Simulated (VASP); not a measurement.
# AcSb in VASP: a series of runs

Runs on AcSb. Level: PBE. Tasks: single point, relaxation of shape and atoms at fixed volume.

Everything below comes from runs of VASP 6.6.1. Logs are shortened: lines on timing, memory, paths and dates and some standing lists are left out, and cuts for length are marked.

## 1. The cell of the first run

The typed cell holds 4 atoms: a = 5.758 Å, b = 5.758 Å, c = 6.741 Å, α = 90.00°, β = 90.00°, γ = 120.00°.

## 2. Single point, PBE

Input file INCAR:

```
SYSTEM = AcSb
PREC     = Accurate       ! precision mode
ENCUT    = 520            ! plane-wave cutoff, eV
EDIFF    = 1E-7           ! SCF threshold, eV
ISMEAR   = 0              ! smearing method
SIGMA    = 0.05           ! smearing width, eV
LREAL    = .FALSE.        ! projectors in reciprocal space
LASPH    = .TRUE.         ! aspherical terms in the spheres
NELM     = 100            ! most SCF steps
ALGO     = Normal         ! electronic algorithm
ISIF     = 2              ! what is computed and relaxed
LWAVE    = .FALSE.        ! write WAVECAR
LCHARG   = .FALSE.        ! write CHGCAR
GGA      = PE             ! functional
NBANDS   = 24             ! bands
```

Input file KPOINTS:

```
regular mesh
0
G
  8 8 6
  0 0 0
```

Input file POSCAR:

```
AcSb
1.0
    5.7582301850      0.0000000000      0.0000000000
   -2.8791150925      4.9867736211      0.0000000000
    0.0000000000      0.0000000000      6.7414107346
Ac Sb
2 2
Direct
    0.6666666667      0.3333333333      0.0625334548
    0.3333333333      0.6666666667      0.5625334548
    0.6666666667      0.3333333333      0.5626665452
    0.3333333333      0.6666666667      0.0626665452
```

Potentials or basis: VASP PAW PBE potentials, release 64 (Ac, Sb).

Started as:

```
cat potpaw_PBE.64/Ac/POTCAR potpaw_PBE.64/Sb/POTCAR > POTCAR
mpirun -np 1 vasp_std > vasp.out
```

OUTCAR:

```text
SYSTEM = AcSb
   PREC = Accurate
   ENCUT = 520
   EDIFF = 1E-7
   ISMEAR = 0
   LREAL = .FALSE.
   LASPH = .TRUE.
   NELM = 100
   ISIF = 2
   GGA = PE

 ion  position               nearest neighbor table
   1  0.667  0.333  0.063-   4 3.32   4 3.32   4 3.32   3 3.37   3 3.37
   2  0.333  0.667  0.563-   3 3.32   3 3.32   3 3.32   4 3.37   4 3.37
   3  0.667  0.333  0.563-   2 3.32   2 3.32   2 3.32   1 3.37   1 3.37
   4  0.333  0.667  0.063-   1 3.32   1 3.32   1 3.32   2 3.37   2 3.37

  LATTYP: Found a hexagonal cell.
 ALAT       =     5.7582301850
 C/A-ratio  =     1.1707435302

  Lattice vectors:

 A1 = (   5.7582301850,   0.0000000000,   0.0000000000)
 A2 = (  -2.8791150925,   4.9867736211,   0.0000000000)
 A3 = (   0.0000000000,   0.0000000000,   6.7414107346)

Analysis of symmetry for initial positions (statically):
=====================================================================
 Subroutine PRICEL returns:
 Original cell was already a primitive cell.

 Routine SETGRP: Setting up the symmetry group for a
 hexagonal supercell.

 Subroutine GETGRP returns: Found 12 space group operations
 (whereof  6 operations were pure point group operations)
 out of a pool of 24 trial point group operations.

The static configuration has the point symmetry C_3v.
 The point group associated with its full space group is C_6v.

Analysis of symmetry for dynamics (positions and initial velocities):
=====================================================================
 Subroutine PRICEL returns:
 Original cell was already a primitive cell.

 Routine SETGRP: Setting up the symmetry group for a
 hexagonal supercell.

 Subroutine GETGRP returns: Found 12 space group operations
 (whereof  6 operations were pure point group operations)
 out of a pool of 24 trial point group operations.

The dynamic configuration has the point symmetry C_3v.
 The point group associated with its full space group is C_6v.

 Subroutine INISYM returns: Found 12 space group operations
 (whereof  6 operations are pure point group operations),
 and found     1 'primitive' translations

----------------------------------------------------------------------------------------

                                     Primitive cell

  volume of cell :     193.5795

  direct lattice vectors                    reciprocal lattice vectors
     5.758230185  0.000000000  0.000000000     0.173664471  0.100265229  0.000000000
    -2.879115093  4.986773621  0.000000000     0.000000000  0.200530458  0.000000000
     0.000000000  0.000000000  6.741410735     0.000000000  0.000000000  0.148336904

  length of vectors
     5.758230185  5.758230185  6.741410735     0.200530458  0.200530458  0.148336904

  position of ions in fractional coordinates (direct lattice)
     0.666666667  0.333333333  0.062533455
     0.333333333  0.666666667  0.562533455
     0.666666667  0.333333333  0.562666545
     0.333333333  0.666666667  0.062666545

  ion indices of the primitive-cell ions
   primitive index   ion index
                 1           1
                 2           2
                 3           3
                 4           4

----------------------------------------------------------------------------------------

 KPOINTS: regular mesh

Automatic generation of k-mesh.
 Grid dimensions read from file:
 generate k-points for:    8    8    6

 Generating k-lattice:

  Cartesian coordinates                     Fractional coordinates (reciprocal lattice)
     0.021708059  0.012533154  0.000000000     0.125000000  0.000000000  0.000000000
     0.000000000  0.025066307  0.000000000     0.000000000  0.125000000  0.000000000
     0.000000000  0.000000000  0.024722817     0.000000000  0.000000000  0.166666667

  Length of vectors
     0.025066307  0.025066307  0.024722817

  Shift w.r.t. Gamma in fractional coordinates (k-lattice)
     0.000000000  0.000000000  0.000000000

 Subroutine IBZKPT returns following result:
 ===========================================

 Found     40 irreducible k-points:

 Following reciprocal coordinates:
            Coordinates               Weight
  0.000000  0.000000  0.000000      1.000000
  0.125000 -0.000000  0.000000      6.000000
  0.250000 -0.000000  0.000000      6.000000
  0.375000 -0.000000  0.000000      6.000000
  0.500000 -0.000000  0.000000      3.000000
  0.125000  0.125000  0.000000      6.000000
[... 16 lines left out ...]
  0.250000 -0.000000  0.333333     12.000000
  0.375000 -0.000000  0.333333     12.000000
 [... further k-points ...]
   k-points           NKPTS =     40   k-points in BZ     NKDIM =     40   number of bands    NBANDS=     24
   number of dos      NEDOS =    301   number of ions     NIONS =      4
   total plane-waves  NPLWV = 115200
   dimension x,y,z NGX =    48 NGY =   48 NGZ =   50
   dimension x,y,z NGXF=    96 NGYF=   96 NGZF=  100
   ions per type =               2   2
   NGX,Y,Z   is equivalent  to a cutoff of  13.86, 13.86, 12.33 a.u.
   NGXF,Y,Z  is equivalent  to a cutoff of  27.72, 27.72, 24.66 a.u.
 SYSTEM =  AcSb
   PREC   = accura    normal or accurate (medium, high low for compatibility)
   ISTART =      0    job   : 0-new  1-cont  2-samecut
   ICHARG =      2    charge: 1-file 2-atom 10-const
   ISPIN  =      1    spin polarized calculation?
   LNONCOLLINEAR =      F non collinear calculations
   LSORBIT =      F    spin-orbit coupling
   LASPH  =      T    aspherical Exc in radial PAW
   ENCUT  =  520.0 eV  38.22 Ry    6.18 a.u.  10.71 10.71 12.53*2*pi/ulx,y,z
   NELM   =    100;   NELMIN=  2; NELMDL= -5     # of ELM steps
   EDIFF  = 0.1E-06   stopping-criterion for ELM
   LREAL  =      F    real-space projection
   EDIFFG = 0.1E-05   stopping-criterion for IOM
   NSW    =      0    number of steps for IOM
   IBRION =     -1    ionic relax: 0-MD 1-quasi-New 2-CG
   NFREE  =      0    steps in history (QN), initial steepest desc. (CG)
   ISIF   =      2    stress and relaxation
   ISYM   =      2    0-nonsym 1-usesym 2-fastsym
   POTIM  = 0.5000    time-step for ionic-motion
   TEBEG  =    0.0;   TEEND  =   0.0 temperature during run
   PSTRESS=    0.0 pullay stress
   NELECT =      32.0000    total number of electrons
   NUPDOWN=      -1.0000    fix difference up-down
   EMIN   =  10.00;   EMAX   =-10.00  energy-range for DOS
[... 5 lines left out ...]
     AMIX     =   0.40;   BMIX     =  1.00
     AMIX_MAG =   1.60;   BMIX_MAG =  1.00
  volume/ion in A,a.u.               =      48.39       326.58
  Fermi-wavevector in a.u.,A,eV,Ry     =   0.898473  1.697868 10.983352  0.807254
  Thomas-Fermi vector in A             =   2.021187
   LORBIT       =      0    0 simple, 1 ext, 2 COOP (PROOUT), +10 PAW based schemes
   GGA     = PE    functional components
   LHFCALC =     F    Hartree Fock is set to
   AEXX    =    0.0000 exact exchange contribution
   IVDW    =     0    specifies the selected vdW correction
   LEPSILON=     F    determine dielectric tensor
   LRPA    =     F    only Hartree local field effects (RPA)
 non-spin polarized calculation
 Gauss-broadening in eV      SIGMA  =   0.05
  energy-cutoff  :      520.00
  volume of cell :      193.58
 maximum number of plane-waves:      5281
 NGX is ok and might be reduce to    48
   NGX = 21   NGY = 21   NGZ = 25

 number of electron      32.0000001 magnetization

 Free energy of the ion-electron system (eV)
  ---------------------------------------------------
  ext. energy  EPLUGINS =         0.00000000
  ---------------------------------------------------
  free energy    TOTEN  =       -20.33693029 eV

  energy without entropy =      -20.33690069  energy(sigma->0) =      -20.33691549

 E-fermi :   4.0594     XC(G=0):  -8.0140

 val. band max:        3.9936309990   @ k =   0.0000   0.0000   0.0000
 cond. band min:       4.1499764393   @ k =   0.3750   0.2500   0.0000
 fundamental gap:      0.1563454404
 Fermi energy:         4.0594429281

 k-point     1 :       0.0000    0.0000    0.0000
  band No.  band energies     occupation
      1     -31.6122      2.00000
      2     -31.6021      2.00000
      3     -11.4403      2.00000
      4     -11.3897      2.00000
      5     -11.3897      2.00000
      6     -11.3016      2.00000
[... 16 lines left out ...]
     23       6.8185      0.00000
     24       8.3104      0.00000

 k-point     2 :       0.1250   -0.0000    0.0000
  band No.  band energies     occupation
      1     -31.6117      2.00000
      2     -31.6023      2.00000
      3     -11.4323      2.00000
      4     -11.3988      2.00000
      5     -11.3940      2.00000
      6     -11.3152      2.00000
[... 16 lines left out ...]
     23       6.9745      0.00000
     24       7.6878      0.00000

 k-point     3 :       0.2500   -0.0000    0.0000
  band No.  band energies     occupation
      1     -31.6106      2.00000
      2     -31.6031      2.00000
      3     -11.4204      2.00000
      4     -11.4105      2.00000
      5     -11.4038      2.00000
      6     -11.3479      2.00000
[... 16 lines left out ...]
     23       7.1731      0.00000
     24       7.3301      0.00000

 k-point     4 :       0.3750   -0.0000    0.0000
  band No.  band energies     occupation
      1     -31.6092      2.00000
      2     -31.6042      2.00000
      3     -11.4413      2.00000
      4     -11.4131      2.00000
      5     -11.3810      2.00000
      6     -11.3801      2.00000
[... 16 lines left out ...]
     23       7.3093      0.00000
     24       7.5135      0.00000

 k-point     5 :       0.5000   -0.0000    0.0000
  band No.  band energies     occupation
      1     -31.6083      2.00000
      2     -31.6049      2.00000
      3     -11.4497      2.00000
      4     -11.4168      2.00000
      5     -11.3934      2.00000
      6     -11.3629      2.00000
[... 16 lines left out ...]
     23       7.3425      0.00000
     24       7.4895      0.00000

 k-point     6 :       0.1250    0.1250    0.0000
  band No.  band energies     occupation
      1     -31.6110      2.00000
      2     -31.6028      2.00000
      3     -11.4174      2.00000
      4     -11.4121      2.00000
      5     -11.4031      2.00000
      6     -11.3376      2.00000
[... 16 lines left out ...]
     23       7.1073      0.00000
     24       7.2710      0.00000
[... 379 lines left out ...]
 k-point    21 :       0.0000    0.0000    0.3333
  band No.  band energies     occupation
      1     -31.6097      2.00000
      2     -31.6046      2.00000
      3     -11.4025      2.00000
      4     -11.3674      2.00000
      5     -11.3674      2.00000
      6     -11.3233      2.00000
[... 16 lines left out ...]
     23       7.7250      0.00000
     24       7.7250      0.00000

 k-point    22 :       0.1250   -0.0000    0.3333
  band No.  band energies     occupation
      1     -31.6094      2.00000
      2     -31.6047      2.00000
      3     -11.4332      2.00000
      4     -11.3705      2.00000
      5     -11.3654      2.00000
      6     -11.3413      2.00000
[... 16 lines left out ...]
     23       7.4831      0.00000
     24       7.7490      0.00000

 k-point    23 :       0.2500   -0.0000    0.3333
  band No.  band energies     occupation
      1     -31.6088      2.00000
      2     -31.6050      2.00000
      3     -11.4748      2.00000
      4     -11.4230      2.00000
      5     -11.3778      2.00000
      6     -11.3265      2.00000
[... 16 lines left out ...]
     23       7.1776      0.00000
     24       7.4775      0.00000

 k-point    24 :       0.3750   -0.0000    0.3333
  band No.  band energies     occupation
      1     -31.6080      2.00000
      2     -31.6055      2.00000
      3     -11.5055      2.00000
      4     -11.4689      2.00000
      5     -11.3849      2.00000
      6     -11.3290      2.00000
[... 16 lines left out ...]
     23       7.5315      0.00000
     24       7.6121      0.00000

 [... further k-points ...]

------------------------ aborting loop because EDIFF is reached ----------------------------------------

  FORCE on cell =-STRESS in cart. coord.  units (eV):
  Direction    XX          YY          ZZ          XY          YZ          ZX
  --------------------------------------------------------------------------------------
  -------------------------------------------------------------------------------------
  Total       -0.2086843     -0.2086843     -0.1444162      0.0000000      0.0000000      0.0000000
  in kB       -1.7271928     -1.7271928     -1.1952725      0.0000000      0.0000000      0.0000000
  external PRESSURE =      -1.5498860 kB  Pullay stress =       0.0000000 kB

 VOLUME and BASIS-vectors are now :
 -----------------------------------------------------------------------------
  energy-cutoff  :      520.00
  volume of cell :      193.58
      direct lattice vectors                 reciprocal lattice vectors
     5.758230185  0.000000000  0.000000000     0.173664471  0.100265229  0.000000000
    -2.879115093  4.986773621  0.000000000     0.000000000  0.200530458  0.000000000
     0.000000000  0.000000000  6.741410735     0.000000000  0.000000000  0.148336904

 POSITION                                       TOTAL-FORCE (eV/Angst)
 -----------------------------------------------------------------------------------
      2.87912      1.66226      0.42156         0.000000      0.000000      0.002233
     -0.00000      3.32452      3.79227        -0.000000     -0.000000      0.002233
      2.87912      1.66226      3.79317        -0.000000      0.000000     -0.002233
     -0.00000      3.32452      0.42246         0.000000      0.000000     -0.002233
 -----------------------------------------------------------------------------------
    total drift:                                0.000000     -0.000000     -0.000321

  FREE ENERGIE OF THE ION-ELECTRON SYSTEM (eV)
  ---------------------------------------------------
  free  energy   TOTEN  =       -20.3369302880 eV

  energy  without entropy=      -20.3369006865  energy(sigma->0) =      -20.33691549
```

Run time: 2.2 min. Hardware: 1 thread of Intel Xeon 6975P-C (Granite Rapids), shared host; peak memory 0.46 GiB.

What came out:

```
Free energy            : -20.3369 eV
Pressure               : -0.2 GPa
Band gap on the k mesh : 0.16 eV (least direct gap 0.53 eV)
```

Forces on the atoms (eV/Å):
```
Ac   0.000  0.000  0.002
Ac   0.000  0.000  0.002
Sb   0.000  0.000 -0.002
Sb   0.000  0.000 -0.002
```

Caveat: spin-orbit coupling is left out, which moves the levels of the heavy elements. A k mesh can miss the band edges.

## 3. Relaxation of shape and atoms at fixed volume, PBE

Input file INCAR:

```
SYSTEM = AcSb
PREC = Accurate ; ENCUT = 600
EDIFF = 1E-7 ; ISMEAR = 0
SIGMA = 0.05 ; LREAL = .False.
LASPH = .True. ; NELM = 100
ALGO = Normal ; ISIF = 4
LWAVE = .False. ; LCHARG = .False.
GGA = PE ; IBRION = 2
NSW = 60 ; EDIFFG = -0.01
```

Input file KPOINTS:

```
regular mesh
0
Gamma
  8 8 6
  0 0 0
```

Input file POSCAR:

```
AcSb
1.0
    5.7363798648      0.0000000000      0.0000000000
   -2.8681899324      4.9678506886      0.0000000000
    0.0000000000      0.0000000000      6.7928656694
Ac Sb
2 2
Direct
    0.6666666667      0.3333333333      0.0623868511
    0.3333333333      0.6666666667      0.5623868511
    0.6666666667      0.3333333333      0.5628131489
    0.3333333333      0.6666666667      0.0628131489
```

Potentials or basis: VASP PAW PBE potentials, release 64 (Ac, Sb).

Started as:

```
cat potpaw_PBE.64/Ac/POTCAR potpaw_PBE.64/Sb/POTCAR > POTCAR
mpirun -np 1 vasp_std > vasp.out
```

Wall time 3.9 min (1 thread of Intel Xeon 6975P-C (Granite Rapids), shared host); peak memory 0.51 GiB.

The run converged. Its results:

```yaml
Free_energy: -20.3370 eV
Energy_gained_by_relaxing: 1.0 meV/atom
Ionic_steps: 3
Pressure_after_relaxing: -0.2 GPa
Largest_force_after_relaxing: 0.006 eV/Å
Band_gap_on_the_k_mesh: 0.16 eV (least direct gap 0.53 eV)
```

Forces on the atoms (eV/Å):
```
Ac   0.000  0.000  0.006
Ac   0.000  0.000  0.006
Sb   0.000  0.000 -0.006
Sb   0.000  0.000 -0.006
```

The path:
```
step  energy change (eV)  largest force (eV/Å)  pressure (GPa)  volume (Å³)
   1              0.0000                0.0064           -0.21       193.58
   2             -0.0038                0.0061           -0.14       193.58
   3             -0.0039                0.0061           -0.16       193.58
```

Final structure:
```
CELL_PARAMETERS angstrom
5.75708 0.00000 0.00000
-2.87854 4.98578 0.00000
0.00000 0.00000 6.74410
ATOMIC_POSITIONS crystal
Ac 0.66667 0.33333 0.06242
Ac 0.33333 0.66667 0.56242
Sb 0.66667 0.33333 0.56278
Sb 0.33333 0.66667 0.06278
```

Levels at points of the mesh, in eV from the valence-band top:
```csv
k point,band 14,band 15,band 16,band 17,band 18,band 19
"(0.00, 0.00, 0.00)",-1.55,-1.18,0.00,0.98,0.98,1.16
"(0.50, 0.00, 0.00)",-1.06,-0.98,-0.60,0.56,1.18,1.56
"(0.00, 0.00, 0.50)",-1.73,-1.73,-1.73,1.89,1.89,2.61
"(0.50, 0.00, 0.50)",-1.44,-1.14,-1.14,1.54,1.54,2.32
```

Caveat: spin-orbit coupling is left out, which moves the levels of the heavy elements. A k mesh can miss the band edges.

[end of part 1 of 2]
